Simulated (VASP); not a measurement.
MgSn7O15 (a cell with a defect), 23 atoms in the cell. The cell holds a defect, 23 atoms: a = 6.827 Å, b = 6.827 Å, c = 6.476 Å, α = 90.00°, β = 90.00°, γ = 90.00°. 

| Item | Value |
| --- | --- |
| Program | VASP 6.6.1 |
| Task | single point |
| Functional | r2SCAN |
| Potentials or basis | VASP PAW PBE potentials, release 64 (Sn_d, O, Mg) |
| Cutoff | 580 eV |
| k mesh | 1 × 1 × 1, shifted |
| Occupations | fermi-dirac, width 0.01 eV |
| Spin | no spin polarisation |
| Dipole correction | no |
| Further INCAR settings | ALGO = Normal; EDIFF = 1e-06; NBANDS = 112 |

Potentials or basis: VASP PAW PBE potentials, release 64 (Sn_d, O, Mg).

The run is started by

```sh
$ cat potpaw_PBE.64/Sn_d/POTCAR potpaw_PBE.64/O/POTCAR potpaw_PBE.64/Mg/POTCAR > POTCAR
$ cp INCAR.step1 INCAR
$ mpirun -np 1 vasp_std > vasp.out
$ cp INCAR.step2 INCAR
$ mpirun -np 1 vasp_std > vasp.out
```

Hardware: 1 thread of Intel Xeon 8259CL (shared host).

Estimate the wall time of this run.

Wall time 14 min on 1 thread of Intel Xeon 8259CL (shared host), peak memory 0.49 GiB. Counts: k points 4.
